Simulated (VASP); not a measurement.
# GaAu in VASP: notebook

GaAu is run at these levels: PBE+D3(BJ); tasks: single point.

Everything below comes from runs of VASP 6.6.1. Logs are shortened: lines on timing, memory, paths and dates and some standing lists are left out, and cuts for length are marked.

## 1. The cell of the first run

The cell holds a sheet with vacuum, 4 atoms: a = 4.369 Å, b = 4.369 Å, c = 18.000 Å, α = 90.00°, β = 90.00°, γ = 120.00°.

## 2. Single point, PBE+D3(BJ)

Contents of INCAR:

```
PREC = Accurate
ENCUT = 520
EDIFF = 1E-6
ISMEAR = 0
SIGMA = 0.1
LREAL = F
LASPH = T
NELM = 100
ALGO = Normal
ISIF = 2
LWAVE = F
LCHARG = F
LDIPOL = T
IDIPOL = 3
DIPOL = 0.5 0.5 0.500
GGA = PE
IVDW = 12
NBANDS = 32
```

Contents of KPOINTS:

```
Automatic mesh
0
Gamma
  6 6 1
```

Contents of POSCAR:

```
GaAu
1.0
    4.3691180000      0.0000000000      0.0000000000
   -2.1845590000      3.7837670000      0.0000000000
    0.0000000000      0.0000000000     18.0000000000
Ga Au
2 2
Direct
    0.3333333300      0.6666666700      0.3950000000
    0.6666666700      0.3333333300      0.6050000000
    0.0000000000      0.0000000000      0.3950000000
    0.0000000000      0.0000000000      0.6050000000
```

Potentials or basis: VASP PAW PBE potentials, release 64 (Ga_d, Au).

Started as:

```bash
> cat potpaw_PBE.64/Ga_d/POTCAR potpaw_PBE.64/Au/POTCAR > POTCAR
> mpirun -np 1 vasp_std > vasp.out
```

OUTCAR:

```text
PREC = Accurate
   ENCUT = 520
   EDIFF = 1E-6
   ISMEAR = 0
   LREAL = F
   LASPH = T
   NELM = 100
   ISIF = 2
   GGA = PE
   IVDW = 12
 IVDW          = 12

 ion  position               nearest neighbor table
   1  0.333  0.667  0.395-   3 2.52   3 2.52   3 2.52
   2  0.667  0.333  0.605-   4 2.52   4 2.52   4 2.52
   3  0.000  0.000  0.395-   1 2.52   1 2.52   1 2.52
   4  0.000  0.000  0.605-   2 2.52   2 2.52   2 2.52

  LATTYP: Found a hexagonal cell.
 ALAT       =     4.3691180000
 C/A-ratio  =     4.1198246420

  Lattice vectors:

 A1 = (   4.3691180000,   0.0000000000,   0.0000000000)
 A2 = (  -2.1845590000,   3.7837670000,   0.0000000000)
 A3 = (   0.0000000000,   0.0000000000,  18.0000000000)

Analysis of symmetry for initial positions (statically):
=====================================================================
 Subroutine PRICEL returns:
 Original cell was already a primitive cell.

 Routine SETGRP: Setting up the symmetry group for a
 hexagonal supercell.

 Subroutine GETGRP returns: Found 12 space group operations
 (whereof 12 operations were pure point group operations)
 out of a pool of 24 trial point group operations.

The static configuration has the point symmetry D_3d.

Analysis of symmetry for dynamics (positions and initial velocities):
=====================================================================
 Subroutine PRICEL returns:
 Original cell was already a primitive cell.

 Routine SETGRP: Setting up the symmetry group for a
 hexagonal supercell.

 Subroutine GETGRP returns: Found 12 space group operations
 (whereof 12 operations were pure point group operations)
 out of a pool of 24 trial point group operations.

The dynamic configuration has the point symmetry D_3d.

 Subroutine INISYM returns: Found 12 space group operations
 (whereof 12 operations are pure point group operations),
 and found     1 'primitive' translations

----------------------------------------------------------------------------------------

                                     Primitive cell

  volume of cell :     297.5710

  direct lattice vectors                    reciprocal lattice vectors
     4.369118000  0.000000000  0.000000000     0.228879147  0.132143443  0.000000000
    -2.184559000  3.783767000  0.000000000     0.000000000  0.264286887  0.000000000
     0.000000000  0.000000000 18.000000000     0.000000000  0.000000000  0.055555556

  length of vectors
     4.369118000  4.369117844 18.000000000     0.264286877  0.264286887  0.055555556

  position of ions in fractional coordinates (direct lattice)
     0.333333330  0.666666670  0.395000000
     0.666666670  0.333333330  0.605000000
     0.000000000  0.000000000  0.395000000
     0.000000000  0.000000000  0.605000000

  ion indices of the primitive-cell ions
   primitive index   ion index
                 1           1
                 2           2
                 3           3
                 4           4

----------------------------------------------------------------------------------------

 KPOINTS: Automatic mesh

Automatic generation of k-mesh.
 Grid dimensions read from file:
 generate k-points for:    6    6    1

 Generating k-lattice:

  Cartesian coordinates                     Fractional coordinates (reciprocal lattice)
     0.038146524  0.022023907  0.000000000     0.166666667  0.000000000  0.000000000
     0.000000000  0.044047814  0.000000000     0.000000000  0.166666667  0.000000000
     0.000000000  0.000000000  0.055555556     0.000000000  0.000000000  1.000000000

  Length of vectors
     0.044047813  0.044047814  0.055555556

  Shift w.r.t. Gamma in fractional coordinates (k-lattice)
     0.000000000  0.000000000  0.000000000

 Subroutine IBZKPT returns following result:
 ===========================================

 Found      7 irreducible k-points:

 Following reciprocal coordinates:
            Coordinates               Weight
  0.000000  0.000000  0.000000      1.000000
  0.166667  0.000000  0.000000      6.000000
  0.333333  0.000000  0.000000      6.000000
  0.500000 -0.000000  0.000000      3.000000
  0.166667  0.166667  0.000000      6.000000
  0.333333  0.166667  0.000000     12.000000
  0.333333  0.333333  0.000000      2.000000
   k-points           NKPTS =      7   k-points in BZ     NKDIM =      7   number of bands    NBANDS=     32
   number of dos      NEDOS =    301   number of ions     NIONS =      4
   total plane-waves  NPLWV = 143360
   dimension x,y,z NGX =    32 NGY =   32 NGZ =  140
   dimension x,y,z NGXF=    64 NGYF=   64 NGZF=  280
   ions per type =               2   2
   NGX,Y,Z   is equivalent  to a cutoff of  12.18, 12.18, 12.93 a.u.
   NGXF,Y,Z  is equivalent  to a cutoff of  24.35, 24.35, 25.86 a.u.
 SYSTEM =  unknown system
   PREC   = accura    normal or accurate (medium, high low for compatibility)
   ISTART =      0    job   : 0-new  1-cont  2-samecut
   ICHARG =      2    charge: 1-file 2-atom 10-const
   ISPIN  =      1    spin polarized calculation?
   LNONCOLLINEAR =      F non collinear calculations
   LSORBIT =      F    spin-orbit coupling
   LASPH  =      T    aspherical Exc in radial PAW
   ENCUT  =  520.0 eV  38.22 Ry    6.18 a.u.   8.12  8.12 33.47*2*pi/ulx,y,z
   NELM   =    100;   NELMIN=  2; NELMDL= -5     # of ELM steps
   EDIFF  = 0.1E-05   stopping-criterion for ELM
   LREAL  =      F    real-space projection
   EDIFFG = 0.1E-04   stopping-criterion for IOM
   NSW    =      0    number of steps for IOM
   IBRION =     -1    ionic relax: 0-MD 1-quasi-New 2-CG
   NFREE  =      0    steps in history (QN), initial steepest desc. (CG)
   ISIF   =      2    stress and relaxation
   ISYM   =      2    0-nonsym 1-usesym 2-fastsym
   POTIM  = 0.5000    time-step for ionic-motion
   TEBEG  =    0.0;   TEEND  =   0.0 temperature during run
   PSTRESS=    0.0 pullay stress
   NELECT =      48.0000    total number of electrons
   NUPDOWN=      -1.0000    fix difference up-down
   EMIN   =  10.00;   EMAX   =-10.00  energy-range for DOS
   EFERMI =   0.00;   METHOD = LEGACY
   ISMEAR =     0;   SIGMA  =   0.10  broadening in eV -4-tet -1-fermi 0-gaus
   EFERMI_NEDOS =   21; number of points for ismear=-14 and -15
   IALGO  =     38    algorithm
   IMIX   =      4    mixing-type and parameters
     AMIX     =   0.40;   BMIX     =  1.00
     AMIX_MAG =   1.60;   BMIX_MAG =  1.00
  volume/ion in A,a.u.               =      74.39       502.03
  Fermi-wavevector in a.u.,A,eV,Ry     =   0.891165  1.684059 10.805419  0.794176
  Thomas-Fermi vector in A             =   2.012950
   LORBIT       =      0    0 simple, 1 ext, 2 COOP (PROOUT), +10 PAW based schemes
   GGA     = PE    functional components
   LHFCALC =     F    Hartree Fock is set to
   AEXX    =    0.0000 exact exchange contribution
   IVDW    =    12    specifies the selected vdW correction
   LEPSILON=     F    determine dielectric tensor
   LRPA    =     F    only Hartree local field effects (RPA)
 non-spin polarized calculation
 Gauss-broadening in eV      SIGMA  =   0.10
  energy-cutoff  :      520.00
  volume of cell :      297.57
 maximum number of plane-waves:      8041
   NGX = 17   NGY = 17   NGZ = 67

 dipolmoment           0.000000      0.000000     -0.000000 electrons x Angstroem

 number of electron      47.9999996 magnetization

 dipolmoment           0.000000      0.000000      0.000000 electrons x Angstroem

 Free energy of the ion-electron system (eV)
  ---------------------------------------------------
  ext. energy  EPLUGINS =         0.00000000
  ---------------------------------------------------
  free energy    TOTEN  =       -11.20462508 eV

  energy without entropy =      -11.18948849  energy(sigma->0) =      -11.19705679

 E-fermi :  -1.2570     XC(G=0):  -4.1466

 val. band max:       -1.6583496040   @ k =   0.1667   0.1667   0.0000
 cond. band min:      -1.2090326601   @ k =   0.3333   0.1667   0.0000
 fundamental gap:      0.4493169439
 Fermi energy:        -1.2570348251

 k-point     1 :       0.0000    0.0000    0.0000
  band No.  band energies     occupation
      1     -16.4739      2.00000
      2     -16.4737      2.00000
      3     -16.4079      2.00000
      4     -16.4079      2.00000
      5     -16.4066      2.00000
      6     -16.4066      2.00000
[... 24 lines left out ...]
     31       2.7030      0.00000
     32       3.0697      0.00000

 k-point     2 :       0.1667    0.0000    0.0000
  band No.  band energies     occupation
      1     -16.4703      2.00000
      2     -16.4702      2.00000
      3     -16.4088      2.00000
      4     -16.4082      2.00000
      5     -16.4070      2.00000
      6     -16.4068      2.00000
[... 24 lines left out ...]
     31       3.8701      0.00000
     32       3.8733      0.00000

 k-point     3 :       0.3333    0.0000    0.0000
  band No.  band energies     occupation
      1     -16.4627      2.00000
      2     -16.4625      2.00000
      3     -16.4104      2.00000
      4     -16.4088      2.00000
      5     -16.4079      2.00000
      6     -16.4072      2.00000
[... 24 lines left out ...]
     31       3.6055      0.00000
     32       4.0542      0.00000

 k-point     4 :       0.5000   -0.0000    0.0000
  band No.  band energies     occupation
      1     -16.4584      2.00000
      2     -16.4582      2.00000
      3     -16.4111      2.00000
      4     -16.4090      2.00000
      5     -16.4084      2.00000
      6     -16.4075      2.00000
[... 24 lines left out ...]
     31       3.5395      0.00000
     32       3.8348      0.00000

 k-point     5 :       0.1667    0.1667    0.0000
  band No.  band energies     occupation
      1     -16.4647      2.00000
      2     -16.4646      2.00000
      3     -16.4100      2.00000
      4     -16.4095      2.00000
      5     -16.4077      2.00000
      6     -16.4063      2.00000
[... 24 lines left out ...]
     31       4.2811      0.00000
     32       4.7842      0.00000

 k-point     6 :       0.3333    0.1667    0.0000
  band No.  band energies     occupation
      1     -16.4586      2.00000
      2     -16.4584      2.00000
      3     -16.4118      2.00000
      4     -16.4106      2.00000
      5     -16.4082      2.00000
      6     -16.4055      2.00000
[... 24 lines left out ...]
     31       4.4495      0.00000
     32       4.9705      0.00000

 k-point     7 :       0.3333    0.3333    0.0000
  band No.  band energies     occupation
      1     -16.4565      2.00000
      2     -16.4565      2.00000
      3     -16.4124      2.00000
      4     -16.4124      2.00000
      5     -16.4077      2.00000
      6     -16.4046      2.00000
[... 24 lines left out ...]
     31       5.0796      0.00000
     32       5.0796      0.00000

------------------------ aborting loop because EDIFF is reached ----------------------------------------

 vacuum level on the upper side and lower side of the slab       (xc-potential included)        -0.193        -0.193

 Edisp (eV)   -0.74826

 E8    (eV) :    -0.3587

  FORCE on cell =-STRESS in cart. coord.  units (eV):
  Direction    XX          YY          ZZ          XY          YZ          ZX
  --------------------------------------------------------------------------------------
  -------------------------------------------------------------------------------------
  Total      -1.07589    -1.07589    -1.69148    -0.00000    -0.00000     0.00000
  in kB      -5.79278    -5.79278    -9.10726    -0.00000    -0.00000     0.00000
  external pressure =       -6.90 kB  Pullay stress =        0.00 kB

 VOLUME and BASIS-vectors are now :
 -----------------------------------------------------------------------------
  energy-cutoff  :      520.00
  volume of cell :      297.57
      direct lattice vectors                 reciprocal lattice vectors
     4.369118000  0.000000000  0.000000000     0.228879147  0.132143443  0.000000000
    -2.184559000  3.783767000  0.000000000     0.000000000  0.264286887  0.000000000
     0.000000000  0.000000000 18.000000000     0.000000000  0.000000000  0.055555556

 POSITION                                       TOTAL-FORCE (eV/Angst)
 -----------------------------------------------------------------------------------
     -0.00000      2.52251      7.11000         0.000000      0.000000      0.088026
      2.18456      1.26126     10.89000        -0.000000      0.000000     -0.088026
      0.00000      0.00000      7.11000        -0.000000      0.000000      0.348514
      0.00000      0.00000     10.89000         0.000000      0.000000     -0.348514
 -----------------------------------------------------------------------------------
    total drift:                               -0.000000      0.000000      0.000000

  FREE ENERGIE OF THE ION-ELECTRON SYSTEM (eV)
  ---------------------------------------------------
  free  energy   TOTEN  =       -11.9528805397 eV

  energy  without entropy=      -11.9377439482  energy(sigma->0) =      -11.94531224

 vacuum level on the upper side and lower side of the slab         2.701         2.701
```

Wall time 99 s (1 thread of AMD EPYC 7R43 (Zen 3), shared host); peak memory 0.34 GiB.

Results:

```yaml
Free_energy: -11.9529 eV
Largest_force: 0.349 eV/Å
Band_gap_on_the_k_mesh: zero (bands 24 and 25 overlap by 1.85 eV)
Dispersion_energy_per_atom: -0.187 eV
```

Forces in eV/Å, atoms in the order of the input:
```
Ga   0.000  0.000  0.088
Ga   0.000  0.000 -0.088
Au   0.000  0.000  0.349
Au   0.000  0.000 -0.349
```

Levels at points of the mesh, in eV from the Fermi level:
```
           k point  band 20  band 21  band 22  band 23  band 24  band 25  band 26  band 27  band 28  band 29
(0.00, 0.00, 0.00)    -3.82    -3.82    -3.29    -0.98     0.90     3.59     3.70     3.70     3.82     3.86
(0.50, 0.00, 0.00)    -3.84    -3.52    -3.46    -3.18    -2.64     1.02     1.46     1.60     2.11     3.91
```

Caveat: spin-orbit coupling is left out, which moves the levels of the heavy elements.

## 3. Single point, PBE+D3(BJ)

INCAR, as its differences from that of step 2:

```diff
@@ -8,3 +8,3 @@
 NELM = 100
-ALGO = Normal
+ALGO = Fast
 ISIF = 2
```

KPOINTS is that of step 2.

POSCAR is that of step 2.

Potentials or basis: VASP PAW PBE potentials, release 64 (Ga_d, Au).

Started as:

```bash
> cat potpaw_PBE.64/Ga_d/POTCAR potpaw_PBE.64/Au/POTCAR > POTCAR
> mpirun -np 1 vasp_std > vasp.out
```

It took 2.3 min on 1 thread of Oxide Virtual Turin-like, shared host; peak memory 0.37 GiB.

The run converged. Its results:

```
Free energy                : -11.9529 eV
Largest force              : 0.349 eV/Å
Band gap on the k mesh     : zero (bands 24 and 25 overlap by 1.85 eV)
Dispersion energy per atom : -0.187 eV
```

Forces in eV/Å, atoms in the order of the input:
```
Ga   0.000  0.000  0.088
Ga   0.000  0.000 -0.088
Au   0.000  0.000  0.349
Au   0.000  0.000 -0.349
```

Levels at points of the mesh, in eV from the Fermi level:
```tsv
k point	band 22	band 23	band 24	band 25	band 26	band 27
(0.00, 0.00, 0.00)	-3.29	-0.98	0.90	3.59	3.70	3.70
(0.50, 0.00, 0.00)	-3.46	-3.18	-2.64	1.02	1.46	1.60
```

Caveat: spin-orbit coupling is left out, which moves the levels of the heavy elements.

(Part 1 of 2 ends here.)

The gap in the log of VASP goes by the Fermi energy; the results here count the filled bands.